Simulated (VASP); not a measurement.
Set up this calculation in VASP 6.6.1, as the native input.

| Item | Value |
| --- | --- |
| Task | single point |
| Functional | PBE |
| Dispersion | D3(BJ) |
| Potentials or basis | VASP PAW PBE potentials, release 64 (K_sv, Ta_pv, O) |
| Cutoff | 600 eV |
| k mesh | 5 × 5 × 5 |
| Occupations | gaussian, width 0.01 eV |
| Spin | no spin polarisation |
| Dipole correction | no |
| Further INCAR settings | ALGO = Normal; EDIFF = 1e-06; NBANDS = 27 |

The structure of KTaO3 lies in POSCAR:

```
KTaO3
1.0
    4.0792696204      0.0000000000      0.0000000000
    0.0000000000      4.0792696204      0.0000000000
    0.0000000000      0.0000000000      4.0792696204
K Ta O
1 1 3
Direct
    0.5000000000      0.5000000000      0.5000000000
    0.0000000000      0.0000000000      0.0000000000
    0.5000000000      0.0000000000      0.0000000000
    0.0000000000      0.5000000000      0.0000000000
    0.0000000000      0.0000000000      0.5000000000
```

These files were run (other wordings do the same):

INCAR

```
SYSTEM = KTaO3
  PREC = Accurate
  ENCUT = 600
  EDIFF = 1E-6
  ISMEAR = 0
  SIGMA = 0.01
  LREAL = .False.
  LASPH = .True.
  NELM = 120
  ALGO = Normal
  ISIF = 2
  LWAVE = .False.
  LCHARG = .True.
  GGA = PE
  IVDW = 12
  LELF = .True.
  LVHAR = .True.
  NBANDS = 27
  GGA_COMPAT = .False.
```

KPOINTS

```
Automatic mesh
0
Gamma
  5 5 5
  0 0 0
```

Potentials or basis: VASP PAW PBE potentials, release 64 (K_sv, Ta_pv, O).

Run with:

```sh
$ cat potpaw_PBE.64/K_sv/POTCAR potpaw_PBE.64/Ta_pv/POTCAR potpaw_PBE.64/O/POTCAR > POTCAR
$ mpirun -np 1 vasp_std > vasp.out
```

It gave:

```yaml
Pressure: -9.3 GPa
Band_gap_on_the_k_mesh: 2.12 eV (least direct gap 2.66 eV)
Dispersion_energy_per_atom: -0.220 eV
```

Caveat: three body term missing; the cell stands under tension; spin-orbit coupling is left out, which moves the levels of the heavy elements; an odd mesh through Γ misses points on the zone boundary, where band edges can lie.

Run time: 24 s on 1 thread of Intel Xeon 8481C, on a shared host, peak memory 0.22 GiB.
